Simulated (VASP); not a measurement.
Set up this calculation in VASP 6.6.1, as the native input.

| Property | Result |
| --- | --- |
| Task | electric field gradients |
| Functional | PBEsol |
| Potentials or basis | VASP PAW PBE potentials, release 64 (Os) |
| Cutoff | 520 eV |
| k mesh | 15 × 15 × 9 |
| Occupations | fermi-dirac, width 0.05 eV |
| Spin | no spin polarisation |
| Dipole correction | no |
| Further INCAR settings | ALGO = Normal; EDIFF = 1e-08; NBANDS = 15 |

The structure of Os lies in POSCAR:

```
Os
1.0
    2.6782863558      0.0000000000      0.0000000000
   -1.3391431780      2.3194640228      0.0000000000
    0.0000000000      0.0000000000      4.2315181138
Os
2
Direct
    0.3333333333      0.6666666667      0.2500000000
    0.6666666667      0.3333333333      0.7500000000
```

These files were run (other wordings do the same):

INCAR

```
SYSTEM = Os
ALGO = Normal ; EDIFF = 1E-8
ENCUT = 520 ; GGA = PS
GGA_COMPAT = .False. ; ISIF = 2
ISMEAR = -1 ; LASPH = .True.
LCHARG = .False. ; LEFG = .True.
LREAL = .False. ; LWAVE = .False.
NBANDS = 15 ; NELM = 120
PREC = Accurate ; SIGMA = 0.05
```

KPOINTS

```
k-points
0
Gamma
  15 15 9
  0 0 0
```

Potentials or basis: VASP PAW PBE potentials, release 64 (Os).

The run is started by

```bash
$ cat potpaw_PBE.64/Os/POTCAR > POTCAR
$ mpirun -np 1 vasp_std > vasp.out
```

It gave:

```yaml
Pressure: 28.7 GPa
Band_gap_on_the_k_mesh: zero (bands 8 and 9 overlap by 4.23 eV)
Largest_electric_field_gradient_by_atom: Os -88.2 V/Å²
```

Caveat: the cell stands under pressure; without QUAD_EFG the Cq values of the log hold for a quadrupole moment of 1 mb, not for the nuclei; the PAW data sets were made with another functional, which shifts forces and pressure a little; spin-orbit coupling is left out, which moves the levels of the heavy elements.

Run time: 54 s on 1 thread of Intel Xeon 8481C, on a shared host, peak memory 0.17 GiB.
